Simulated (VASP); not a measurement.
Input of a VASP 6.6.1 run:

The input INCAR:

```
SYSTEM = Tc
PREC = Accurate
ENCUT = 400
EDIFF = 1E-8
ISMEAR = -1
SIGMA = 0.05
LREAL = .FALSE.
LASPH = .TRUE.
NELM = 120
ALGO = Normal
ISIF = 2
LWAVE = .FALSE.
LCHARG = .FALSE.
GGA = PE
LEFG = .TRUE.
NBANDS = 12
GGA_COMPAT = .FALSE.
```

Contents of KPOINTS:

```
Automatic mesh
0
G
  14 14 14
  0 0 0
```

The input POSCAR:

```
Tc
1.0
    0.0000000000      1.9598237398      1.9305000000
    1.9598237398      0.0000000000      1.9305000000
    1.9598237398      1.9598237398      0.0000000000
Tc
1
Direct
    0.0000000000      0.0000000000      0.0000000000
```

Potentials or basis: VASP PAW PBE potentials, release 64 (Tc_pv).

Command:

```bash
$ cat potpaw_PBE.64/Tc_pv/POTCAR > POTCAR
$ mpirun -np 1 vasp_std > vasp.out
```

**Question.** What does it give for the pressure?

**Answer.** -7.9 GPa.

**Question.** Estimate the band gap on the k mesh.

**Answer.** Zero (an odd number of electrons rules out a gap without spin polarisation).

Electric field gradients, principal values (V/Å²):
| atom | least | middle | greatest (by size) |
| --- | --- | --- | --- |
| 1 Tc | -0.511 | -0.512 | 1.022 |

Caveat: the cell stands under tension; without QUAD_EFG the Cq values of the log hold for a quadrupole moment of 1 mb, not for the nuclei.

Time and hardware: the VASP run behind this took 24 s of wall time on one MPI rank of AMD EPYC 7R13 (Zen 3). The host was shared, so the time is rough.
